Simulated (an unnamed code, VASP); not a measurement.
# Nb2SnSe in VASP and in the unnamed code

```
Nb Sn Se
1.0
     4.62054    0.00000    0.00000
    -2.31027    4.00151    0.00000
     0.00000    0.00000    5.82076
Nb Sn Se
2 1 1
Direct
  0.33333 0.66667 0.00000
  0.66667 0.33333 0.00000
  0.00000 0.00000 0.50000
  0.00000 0.00000 0.00000
```

Alike in both runs: functional PBE; k mesh 3 × 3 × 4; occupations gaussian, width 0.15 eV; no spin polarisation.

The unnamed code relaxed the structure, and its values are those at the end. VASP's run is a single point on that final structure, the one shown.

|  | VASP | unnamed code |
| --- | --- | --- |
| version | VASP 6.6.1 | unnamed code |
| potentials or method | VASP PAW PBE potentials, release 64 (Nb_sv, Sn_d, Se) | scalar-relativistic, plane waves, PAW |
| plane-wave cutoff (eV) | 500 | 420 |
| valence electrons in the cell | 46 | 56 |

```tsv
	VASP	unnamed code	unnamed code less VASP
gap on the k mesh at the Fermi level (eV)	none	none	-
pressure (GPa)	0.1	0.1	+0.08
```

A gap of «none» marks a metal or a gap that the smearing closes. With one functional, cell and mesh, what is left measures potentials, basis and numerics. VASP's potentials hold 46 valence electrons a cell and the unnamed code's 56, so a difference there can come from the potentials and not from the codes.

The k mesh is coarse, so the values compare programs but aren't converged.

Run times:

|  | VASP | unnamed code |
| --- | --- | --- |
| wall time | not given | 78 s |
| run on | 1 core | 1 thread |
| processor | Intel Xeon 8259CL | Intel Xeon at 2.5 GHz (Skylake/Cascade Lake) |
| launch command | `mpirun -np 1 vasp_std > vasp.out` | `dft run input.yaml --threads 1 --pin off --max-ram 2560MiB --backend cpu --events-out ev --progress --plain --runs-dir out` |

Each time is that of a single run on a shared host, so it is rough. The unnamed code's time covers its whole relaxation, of 17 steps. The unnamed code was a development build. These times show the scale of the cost.
